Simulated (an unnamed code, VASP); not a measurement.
Al3GaN4 in VASP and in the unnamed code

File POSCAR:

```
Al3GaN4
1.0
    4.5332744104      0.0000000000      0.0000000000
    0.0000000000      4.5332744104      0.0000000000
    0.0000000000      0.0000000000      4.5332744104
Al Ga N
3 1 4
Direct
    0.5000000000      0.5000000000      0.0000000000
    0.5000000000      0.0000000000      0.5000000000
    0.0000000000      0.5000000000      0.5000000000
    0.0000000000      0.0000000000      0.0000000000
    0.7444581597      0.7444581597      0.2555418403
    0.7444581597      0.2555418403      0.7444581597
    0.2555418403      0.7444581597      0.7444581597
    0.2555418403      0.2555418403      0.2555418403
```

INCAR.step1

```
PREC = Accurate ; ENCUT = 520
ISMEAR = 0 ; SIGMA = 0.02
LREAL = False ; LASPH = True
NELM = 100 ; NBANDS = 31
GGA = PE ; ALGO = Normal
EDIFF = 1E-4 ; LWAVE = True
LCHARG = False
```

Contents of INCAR.step2:

```
PREC = Accurate ; ENCUT = 520
EDIFF = 1E-6 ; ISMEAR = 0
SIGMA = 0.02 ; LREAL = False
LASPH = True ; NELM = 100
ALGO = Normal ; ISIF = 2
LWAVE = False ; LCHARG = True
METAGGA = R2SCAN ; LMIXTAU = True
LELF = True ; LVHAR = True
NBANDS = 31 ; ISTART = 1
```

The input KPOINTS:

```
Automatic mesh
0
Gamma
  6 6 6
```

Input for the unnamed code:

```yaml
crystal:
  lattice:
    - [4.5332744104, 0.0, 0.0]
    - [0.0, 4.5332744104, 0.0]
    - [0.0, 0.0, 4.5332744104]
  atoms:
    - { symbol: Al, position: [0.5, 0.5, 0.0] }
    - { symbol: Al, position: [0.5, 0.0, 0.5] }
    - { symbol: Al, position: [0.0, 0.5, 0.5] }
    - { symbol: Ga, position: [0.0, 0.0, 0.0] }
    - { symbol: "N", position: [0.7444581597, 0.7444581597, 0.2555418403] }
    - { symbol: "N", position: [0.7444581597, 0.2555418403, 0.7444581597] }
    - { symbol: "N", position: [0.2555418403, 0.7444581597, 0.7444581597] }
    - { symbol: "N", position: [0.2555418403, 0.2555418403, 0.2555418403] }
basis:
  ecutwfc: 500
kpoints:
  mp_grid: { grid: [6, 6, 6] }
  band_path: { path: [VBM, CBM], npoints: 2 }
hamiltonian:
  xc: r2scan
scf:
  occupations: { method: gaussian, width: 0.02 }
output:
  forces: true
  stress: true
  eigenvalues: true
checkpoint:
  read: start.run
  write: ck
  compress: false
  write_wavefunctions: false
  write_every: 100000
```

Alike in both runs: task single point; functional r2SCAN; k mesh 6 × 6 × 6; occupations gaussian, width 0.02 eV; no spin polarisation.

|  | VASP | unnamed code |
| --- | --- | --- |
| version | VASP 6.6.1 | unnamed code |
| potentials or method | VASP PAW PBE potentials, release 64 (Al, Ga_d, N) | scalar-relativistic, plane waves, PAW |
| plane-wave cutoff (eV) | 520 | 500 |
| valence electrons in the cell | 42 | 42 |

```tsv
	VASP	unnamed code	unnamed code less VASP
gap on the k mesh at the Fermi level (eV)	3.37	3.35	-0.020
least direct gap on the mesh (eV)	3.37	3.35	-0.020
pressure (GPa)	-15.5	-15.4	+0.15
rms of the force components (eV/Å)	0.026	0.000	-0.0257
```

VASP's potentials were made for PBE, not for r2SCAN. Atom by atom the forces differ by 0.026 eV/Å (rms over components). With one functional, cell and mesh, what is left measures potentials, basis and numerics.

Time and hardware:

|  | VASP | unnamed code |
| --- | --- | --- |
| wall time | not given | 16 s |
| run on | 1 core | 2 threads |
| processor | Intel Xeon Platinum 8259CL (Skylake/Cascade Lake) | Intel Xeon Platinum 8488C (Sapphire Rapids) |
| launch command | `mpirun -np 1 vasp_std > vasp.out` | `dft run input.yaml --threads 2 --pin off --max-ram 5120MiB --backend cpu --events-out ev --progress --plain --runs-dir out` |

Each run was timed once on a shared host, so it is rough. A time includes anything else that the run computed. The unnamed code was a development build.
